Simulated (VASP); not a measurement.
# TaSi6Ni8 (a cell with a defect) in VASP: single point with PBEsol

Aim: the single point of TaSi6Ni8 (a cell with a defect) with PBEsol.

All numbers are computed with VASP 6.6.1; they aren't measurements. Logs are shortened: lines on timing, memory, paths and dates and some standing lists are left out, and cuts for length are marked.

### 1 The cell of the first run

The cell holds a defect, 15 atoms: a = 6.549 Å, b = 7.599 Å, c = 6.160 Å, α = 55.66°, β = 73.38°, γ = 50.96°.

### 2 Single point, PBEsol

INCAR

```
SYSTEM = TaSi6Ni8
ALGO     = Normal         ! electronic algorithm
EDIFF    = 1E-6           ! SCF threshold, eV
ENCUT    = 520            ! plane-wave cutoff, eV
GGA      = PS             ! functional
GGA_COMPAT= .FALSE.      
ISIF     = 2              ! what is computed and relaxed
ISMEAR   = 1              ! smearing method
LASPH    = .TRUE.         ! aspherical terms in the spheres
LCHARG   = .FALSE.        ! write CHGCAR
LREAL    = .FALSE.        ! projectors in reciprocal space
LWAVE    = .FALSE.        ! write WAVECAR
NBANDS   = 70             ! bands
NELM     = 120            ! most SCF steps
PREC     = Accurate       ! precision mode
SIGMA    = 0.1            ! smearing width, eV
```

KPOINTS

```
k-points
0
G
  4 4 4
  0 0 0
```

POSCAR

```
TaSi6Ni8
1.0
    0.0000000000      3.3970616600      5.5985036000
    5.1384092200      0.0000000000      5.5985036000
    5.1384092200      3.3970616600      0.0000000000
Si Ta Ni
6 1 8
Direct
    0.2719581700      0.3548864800      0.4860327700
    0.7608042000      0.8040742900      1.0255174300
    0.2535439300      0.1899126500     -0.0174069900
    0.7411948100      0.6381472300      0.5230429200
    0.6587251800      0.2396627400      0.0975400100
    0.3542671900      0.7545977400      0.9083501600
    0.0089413100      0.9950771000      0.5030552200
    0.2048583100      0.5148006500     -0.0096826900
    0.6959004300      0.9168701500      0.6059776400
    0.3213447200      0.0746722800      0.4024417900
    0.8082194800      0.4791172000      1.0169368500
    0.0171886100      0.7979443200      0.2235648300
    0.5749677400      0.2520266300      0.7376276500
    0.4392640300      0.7420297100      0.2688488700
    0.9976977200      0.1946707300      0.7858509000
```

Potentials or basis: VASP PAW PBE potentials, release 64 (Si, Ta_pv, Ni).

Launch:

```console
> cat potpaw_PBE.64/Si/POTCAR potpaw_PBE.64/Ta_pv/POTCAR potpaw_PBE.64/Ni/POTCAR > POTCAR
> mpirun -np 1 vasp_std > vasp.out
```

OUTCAR:

```text
SYSTEM = TaSi6Ni8
   EDIFF = 1E-6
   ENCUT = 520
   GGA = PS
   ISIF = 2
   ISMEAR = 1
   LASPH = .TRUE.
   LREAL = .FALSE.
   NELM = 120
   PREC = Accurate

 ion  position               nearest neighbor table
   1  0.272  0.355  0.486-  12 2.25  10 2.28  13 2.32   9 2.47  15 2.54   3 2.57   8 2.63   4 2.73
                             5 3.00
   2  0.761  0.804  0.026-   9 2.29  12 2.31  11 2.32  13 2.33   8 2.34  14 2.36   4 2.57   3 2.66
                             7 3.13
   3  0.254  0.190  0.983-  10 2.29  15 2.31   8 2.31  14 2.33  11 2.34  13 2.36   1 2.57   2 2.66
                             7 3.12
   4  0.741  0.638  0.523-  15 2.25   9 2.28  14 2.32  10 2.45  12 2.54   2 2.57  11 2.62   1 2.73
                             6 2.99
   5  0.659  0.240  0.098-   8 2.32  11 2.34  12 2.36  13 2.37  15 2.47   9 2.63   6 2.65   7 2.76
                            10 2.91   1 3.00
   6  0.354  0.755  0.908-  11 2.32   8 2.34  15 2.35  14 2.38  12 2.47  10 2.62   5 2.65   7 2.75
                             9 2.91   4 2.99
   7  0.009  0.995  0.503-   9 2.31  10 2.31   6 2.75   5 2.76  14 2.77  13 2.80   8 2.81  11 2.82
                            12 2.82  15 2.85   3 3.12   2 3.13
   8  0.205  0.515  0.990-   3 2.31   5 2.32   6 2.34   2 2.34  10 2.56   1 2.63  12 2.71  11 2.73
                            13 2.75   7 2.81
   9  0.696  0.917  0.606-   4 2.28   2 2.29   7 2.31  10 2.32   1 2.47  11 2.55   5 2.63  13 2.68
                            12 2.82   6 2.91
  10  0.321  0.075  0.402-   1 2.28   3 2.29   7 2.31   9 2.32   4 2.45   8 2.56   6 2.62  14 2.68
                            15 2.83   5 2.91
  11  0.808  0.479  0.017-   2 2.32   6 2.32   5 2.34   3 2.34   9 2.55   4 2.62  15 2.71   8 2.73
                            14 2.74   7 2.82
  12  0.017  0.798  0.224-   1 2.25   2 2.31   5 2.36   6 2.47   4 2.54  14 2.59  15 2.63   8 2.71
                             9 2.82   7 2.82
  13  0.575  0.252  0.738-   1 2.32   2 2.33   3 2.36   5 2.37  15 2.60   9 2.68   8 2.75   7 2.80
                            14 2.86
  14  0.439  0.742  0.269-   4 2.32   3 2.33   2 2.36   6 2.38  12 2.59  10 2.68  11 2.74   7 2.77
                            13 2.86
  15  0.998  0.195  0.786-   4 2.25   3 2.31   6 2.35   5 2.47   1 2.54  13 2.60  12 2.63  11 2.71
                            10 2.83   7 2.85

  LATTYP: Found a face centered orthorhombic cell.
 ALAT       =     6.7941233200
 B/A-ratio  =     1.5126040485
 C/A-ratio  =     1.6480429737

  Lattice vectors:

 A1 = (   5.1384092200,   0.0000000000,  -5.5985036000)
 A2 = (   0.0000000000,   3.3970616600,  -5.5985036000)
 A3 = (   5.1384092200,   3.3970616600,   0.0000000000)

Analysis of symmetry for initial positions (statically):
=====================================================================
 Subroutine PRICEL returns:
 Original cell was already a primitive cell.
[... 171 lines left out ...]
  Thomas-Fermi vector in A             =   2.497480
   LORBIT       =      0    0 simple, 1 ext, 2 COOP (PROOUT), +10 PAW based schemes
   GGA     = PS    functional components
   LHFCALC =     F    Hartree Fock is set to
   AEXX    =    0.0000 exact exchange contribution
   IVDW    =     0    specifies the selected vdW correction
   LEPSILON=     F    determine dielectric tensor
   LRPA    =     F    only Hartree local field effects (RPA)
 non-spin polarized calculation
 Methfessel and Paxton  Order N= 1 SIGMA  =   0.10
  energy-cutoff  :      520.00
  volume of cell :      195.45
 maximum number of plane-waves:      5282
 NGX is ok and might be reduce to    50
   NGX = 25   NGY = 29   NGZ = 23

 number of electron     115.0000003 magnetization

 Free energy of the ion-electron system (eV)
  ---------------------------------------------------
  ext. energy  EPLUGINS =         0.00000000
  ---------------------------------------------------
  free energy    TOTEN  =      -101.15858902 eV

  energy without entropy =     -101.16121231  energy(sigma->0) =     -101.15946345

 E-fermi :   9.0102     XC(G=0): -12.1785

 val. band max:        9.0010397124   @ k =   0.0000   0.0000   0.5000
 cond. band min:       9.0324732998   @ k =   0.2500   0.0000   0.0000
 fundamental gap:      0.0314335874
 Fermi energy:         9.0101796820

 k-point     1 :       0.0000    0.0000    0.0000
  band No.  band energies     occupation
      1     -26.2687      2.00000
      2     -26.1941      2.00000
      3     -26.1326      2.00000
      4      -3.2611      2.00000
      5      -0.1183      2.00000
      6       0.4500      2.00000
[... 1717 lines left out ...]
     68      12.0680      0.00000
     69      12.0950      0.00000

 [... further k-points ...]

 [bands above 69 left out]

------------------------ aborting loop because EDIFF is reached ----------------------------------------

  FORCE on cell =-STRESS in cart. coord.  units (eV):
  Direction    XX          YY          ZZ          XY          YZ          ZX
  --------------------------------------------------------------------------------------
  -------------------------------------------------------------------------------------
  Total      -11.2832906     -9.4447886     -9.2915984     -0.2934854      3.7569611      2.0027401
  in kB      -92.4937270    -77.4227777    -76.1670153     -2.4058195     30.7973400     16.4172760
  external PRESSURE =     -82.0278400 kB  Pullay stress =       0.0000000 kB

 VOLUME and BASIS-vectors are now :
 -----------------------------------------------------------------------------
  energy-cutoff  :      520.00
  volume of cell :      195.45
      direct lattice vectors                 reciprocal lattice vectors
     0.000000000  3.397061660  5.598503600    -0.097306380  0.147186024  0.089309579
     5.138409220  0.000000000  5.598503600     0.097306380 -0.147186024  0.089309579
     5.138409220  3.397061660  0.000000000     0.097306380  0.147186024 -0.089309579

 POSITION                                       TOTAL-FORCE (eV/Angst)
 -----------------------------------------------------------------------------------
      4.32099      2.57494      3.50939        -0.110208      0.009281     -0.000738
      4.26278      2.67118      8.76098        -0.113030     -0.021981      0.024400
      6.02481      4.19923      2.48269         0.088934      0.003984     -0.038245
      5.96667      4.29469      7.72225         0.063642      0.015149     -0.006711
      1.73269      2.56908      5.02963        -0.041864      0.059465     -0.002326
      8.54491      4.28919      6.20798         0.074993      0.019016      0.013840
      7.69802      1.73928      5.62100        -0.001050     -0.031924      0.012684
      7.73391      4.06009      4.02901         0.043512      0.031888     -0.037551
      7.82502      4.42256      9.02910         0.040799     -0.017960      0.007169
      2.45161      2.45875      2.21710        -0.006345     -0.005714     -0.016030
      2.54893      2.80311      7.20716        -0.026637     -0.030730      0.043502
      5.24893      0.81785      4.56352        -0.009675     -0.034332      0.034994
      5.08525      4.45897      4.62993        -0.041036      0.072078     -0.055978
      5.19431      2.40550      6.61348         0.027177     -0.088251      0.053005
      5.03832      6.05882      6.67548         0.010788      0.020029     -0.032015
 -----------------------------------------------------------------------------------
    total drift:                               -0.000286     -0.000314      0.000353

  FREE ENERGIE OF THE ION-ELECTRON SYSTEM (eV)
  ---------------------------------------------------
  free  energy   TOTEN  =      -101.1585890244 eV

  energy  without entropy=     -101.1612123102  energy(sigma->0) =     -101.15946345
```

OSZICAR:

```text
N       E                     dE             d eps       ncg     rms          rms(c)
DAV:   1     0.923494658412E+03    0.92349E+03   -0.49588E+04  5040   0.194E+03
DAV:   2    -0.726924746160E+01   -0.93076E+03   -0.90147E+03  5040   0.453E+02
[... 11 lines left out ...]
DAV:  14    -0.101158689535E+03    0.11932E-02   -0.83882E-03  6258   0.156E+00    0.159E-01
DAV:  15    -0.101158704623E+03   -0.15088E-04   -0.11415E-03  6560   0.369E-01    0.125E-01
DAV:  16    -0.101158614741E+03    0.89882E-04   -0.24561E-04  7586   0.216E-01    0.662E-02
DAV:  17    -0.101158605667E+03    0.90744E-05   -0.18286E-04  7406   0.196E-01    0.499E-02
DAV:  18    -0.101158593206E+03    0.12461E-04   -0.72341E-05  6446   0.161E-01    0.274E-02
DAV:  19    -0.101158588688E+03    0.45182E-05   -0.26622E-05  7482   0.674E-02    0.824E-03
DAV:  20    -0.101158589024E+03   -0.33671E-06   -0.59856E-06  4760   0.383E-02
   1 F= -.10115859E+03 E0= -.10115946E+03  d E =0.262329E-02
```

Wall time 31 min (1 thread of AMD EPYC 7R13, shared host); peak memory 0.61 GiB.

What came out:

| Property | Result |
| --- | --- |
| Free energy | -101.1586 eV |
| Pressure | -8.2 GPa |
| Largest force | 0.118 eV/Å |
| Band gap on the k mesh | zero (an odd number of electrons rules out a gap without spin polarisation) |

Forces in eV/Å, atoms in the order of the input:
```
Si  -0.110  0.009 -0.001
Si  -0.113 -0.022  0.024
Si   0.089  0.004 -0.038
Si   0.064  0.015 -0.007
Si  -0.042  0.059 -0.002
Si   0.075  0.019  0.014
Ta  -0.001 -0.032  0.013
Ni   0.044  0.032 -0.038
Ni   0.041 -0.018  0.007
Ni  -0.006 -0.006 -0.016
Ni  -0.027 -0.031  0.044
Ni  -0.010 -0.034  0.035
Ni  -0.041  0.072 -0.056
Ni   0.027 -0.088  0.053
Ni   0.011  0.020 -0.032
```

Stress tensor (GPa, compression positive):
```
-9.25 -0.24  1.64
-0.24 -7.74  3.08
 1.64  3.08 -7.62
```

Caveat: the PAW data sets were made with another functional, which shifts forces and pressure a little; spin-orbit coupling is left out, which moves the levels of the heavy elements.
